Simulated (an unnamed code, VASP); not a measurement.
**Two plane-wave programs on Fe2Pt**

INCAR

```
SYSTEM = Fe2Pt
PREC = Accurate
ENCUT = 600
EDIFF = 1E-7
ISMEAR = 0
SIGMA = 0.1
LREAL = .False.
LASPH = .True.
NELM = 100
ALGO = Fast
ISIF = 3
LWAVE = .False.
LCHARG = .False.
GGA = PS
IBRION = 2
NSW = 80
EDIFFG = -0.01
```

The input KPOINTS:

```
Automatic mesh
0
Gamma
  18 18 8
  0 0 0
```

POSCAR

```
Fe2Pt
1.0
    2.6175999160      0.0000000000      0.0000000000
   -1.3087999580      2.2669080242      0.0000000000
    0.0000000000      0.0000000000      6.2768510000
Fe Pt
2 1
Direct
    0.3333333333      0.6666666667      0.6445400000
    0.6666666667      0.3333333333      0.3554600000
    0.0000000000      0.0000000000      0.0000000000
```

Input for the unnamed code:

```yaml
crystal:
  lattice:
    - [2.617599916, 0.0, 0.0]
    - [-1.308799958, 2.2669080242, 0.0]
    - [0.0, 0.0, 6.276851]
  atoms:
    - { symbol: Fe, position: [0.3333333333, 0.6666666667, 0.64454] }
    - { symbol: Fe, position: [0.6666666667, 0.3333333333, 0.35546] }
    - { symbol: Pt, position: [0.0, 0.0, 0.0] }
basis:
  ecutwfc: 420
kpoints:
  mp_grid: { grid: [18, 18, 8] }
hamiltonian:
  xc: pbesol
scf:
  occupations: { method: gaussian, width: 0.1 }
  lower_state_search: "off"
output:
  forces: true
  stress: true
  eigenvalues: true
relax:
  adjacent_minimum: "off"
  f_tol: 0.01
  max_steps: 60
  cell: { stress_tol: 0.05 }
```

Alike in both runs: task relaxation of cell and atoms; functional PBEsol; k mesh 18 × 18 × 8; occupations gaussian, width 0.1 eV; no spin polarisation.

|  | VASP | unnamed code |
| --- | --- | --- |
| version | VASP 6.6.1 | unnamed code |
| potentials or method | VASP PAW PBE potentials, release 64 (Fe, Pt) | scalar-relativistic, plane waves, PAW |
| plane-wave cutoff (eV) | 600 | 420 |
| valence electrons in the cell | 26 | 50 |

```csv
,VASP,unnamed code,unnamed code less VASP
"gap on the k mesh at the Fermi level, each at its own relaxed structure (eV)",none,none,-
relaxed volume (Å³/atom),11.87,11.89,+0.012
relaxed length of the cell vector where the two differ most in proportion (Å),6.184,6.189,+0.0050
```

VASP's potentials were made for PBE, not for PBEsol. A gap of «none» marks a metal or a gap that the smearing closes. VASP's potentials hold 26 valence electrons a cell and the unnamed code's 50, so a difference there can come from the potentials and not from the codes.

Spin-orbit coupling is off throughout.

How long it took:

|  | unnamed code | VASP |
| --- | --- | --- |
| wall time | 201 s | not given |
| run on | 1 thread | 1 core |
| processor | Intel Xeon at 2.5 GHz (Skylake/Cascade Lake) | Intel Xeon Platinum 8559C (Emerald Rapids) |
| launch command | `dft run input.yaml --threads 1 --pin off --max-ram 2560MiB --backend cpu --events-out ev --progress --plain --runs-dir out` | `mpirun -np 1 vasp_std > vasp.out` |

Each run was timed once on a shared host, so it is rough. The unnamed code's time covers its whole relaxation, of 7 steps. The unnamed code was a development build.
